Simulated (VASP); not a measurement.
Wanted: the native input for a VASP 6.6.1 run.

```
Task                   : single point
Functional             : PBE
Potentials or basis    : VASP PAW PBE potentials, release 64 (Zn, H)
Cutoff                 : 400 eV
k mesh                 : 6 × 6 × 1
Occupations            : gaussian, width 0.1 eV
Spin                   : no spin polarisation
Dipole correction      : yes
Further INCAR settings : ALGO = Normal; EDIFF = 1e-06; NBANDS = 14; NELMDL = -8
```

The structure of ZnH2 lies in POSCAR:

```
ZnH2
1.0
    3.2894755967      0.0000000000      0.0000000000
   -1.6447377983      2.8487694319      0.0000000000
    0.0000000000      0.0000000000     23.8000000000
Zn H
1 2
Direct
    0.0000000000      0.0000000000      0.2941176471
    0.3333333333      0.6666666667      0.2941176471
    0.6666666667      0.3333333333      0.2941176471
```

The cell was generated, and may not be a known phase.

One way to write it, as run:

INCAR

```
SYSTEM = ZnH2
  PREC = Accurate
  ENCUT = 400
  EDIFF = 1E-6
  ISMEAR = 0
  SIGMA = 0.1
  LREAL = .False.
  LASPH = .True.
  NELM = 120
  ALGO = Normal
  ISIF = 2
  LWAVE = .False.
  LCHARG = .False.
  LDIPOL = .True.
  IDIPOL = 3
  DIPOL = 0.5 0.5 0.294
  GGA = PE
  NBANDS = 14
  GGA_COMPAT = .False.
  NELMDL = -8
```

KPOINTS

```
regular mesh
0
Gamma
  6 6 1
  0 0 0
```

Potentials or basis: VASP PAW PBE potentials, release 64 (Zn, H).

Run with:

```console
$ cat potpaw_PBE.64/Zn/POTCAR potpaw_PBE.64/H/POTCAR > POTCAR
$ mpirun -np 1 vasp_std > vasp.out
```

It gave:

```json
{"Band gap on the k mesh": "zero (bands 7 and 8 overlap by 1.60 eV)"}
```

Caveat: the k points lie up to 0.37 Å⁻¹ apart, too coarse for converged energies and pressures of a metal.

It took 35 s on 1 thread of Intel(R) Xeon(R) Processor (Emerald Rapids) (shared host), peak memory 0.27 GiB.
